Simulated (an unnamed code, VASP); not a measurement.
## YRe3 in VASP and in the unnamed code

The input INCAR:

```
  PREC = Accurate
  ENCUT = 520
  EDIFF = 1E-6
  ISMEAR = 0
  SIGMA = 0.05
  LREAL = False
  LASPH = True
  NELM = 100
  ALGO = Fast
  ISIF = 2
  LWAVE = False
  LCHARG = False
  GGA = PE
  NBANDS = 24
```

File KPOINTS:

```
Automatic mesh
0
Gamma
  8 8 8
```

POSCAR

```
YRe3
1.0
    4.1143635288      0.0000000000      0.0000000000
    0.0000000000      4.1143635288      0.0205718176
    0.0000000000      0.0205718176      4.1143635288
Y Re
1 3
Direct
    0.0000000000      0.0000000000      0.0000000000
    0.0000000000      0.5000000000      0.5000000000
    0.5000000000      0.5000000000      0.0000000000
    0.5000000000      0.0000000000      0.5000000000
```

Input for the unnamed code:

```yaml
crystal:
  lattice:
    - [4.1143635288, 0.0, 0.0]
    - [0.0, 4.1143635288, 0.0205718176]
    - [0.0, 0.0205718176, 4.1143635288]
  atoms:
    - { symbol: "Y", position: [0.0, 0.0, 0.0] }
    - { symbol: Re, position: [0.0, 0.5, 0.5] }
    - { symbol: Re, position: [0.5, 0.5, 0.0] }
    - { symbol: Re, position: [0.5, 0.0, 0.5] }
basis:
  ecutwfc: 420
  ecutrho_ratio: 4
kpoints:
  mp_grid: { grid: [8, 8, 8] }
hamiltonian:
  xc: pbe
scf:
  occupations: { method: gaussian, width: 0.05 }
output:
  forces: true
  stress: true
  eigenvalues: true
```

Change from the starting cell: strain e4 = +0.01, atoms carried along.

Alike in both runs: task single point; functional PBE; k mesh 8 × 8 × 8; occupations gaussian, width 0.05 eV; no spin polarisation.

```csv
,VASP,unnamed code
version,VASP 6.6.1,unnamed code
potentials or method,"VASP PAW PBE potentials, release 64 (Y_sv, Re)","scalar-relativistic, plane waves, PAW"
plane-wave cutoff (eV),520,420
valence electrons in the cell,32,56
```

|  | VASP | unnamed code | unnamed code less VASP |
| --- | --- | --- | --- |
| gap on the k mesh at the Fermi level (eV) | none | none | - |
| pressure (GPa) | -0.4 | 0.0 | +0.45 |
| traceless stress, the component that is largest in VASP (GPa) | 0.27 | 0.30 | +0.027 |

A gap of «none» marks a metal or a gap that the smearing closes. With one functional, cell and mesh, what is left measures potentials, basis and numerics. VASP's potentials hold 32 valence electrons a cell and the unnamed code's 56, so a difference there can come from the potentials and not from the codes.

Neither program's run includes spin-orbit coupling.

Time and hardware:

- unnamed code: 5.5 s of wall time on 2 threads of an Arm Neoverse V2, started by `dft run input.yaml --threads 2 --pin off --max-ram 2662MiB --backend cpu --events-out ev --progress --plain --runs-dir out`.

Each time is that of a single run on a shared host, so it is rough. A run may also have computed things that aren't shown. The unnamed code was a development build.
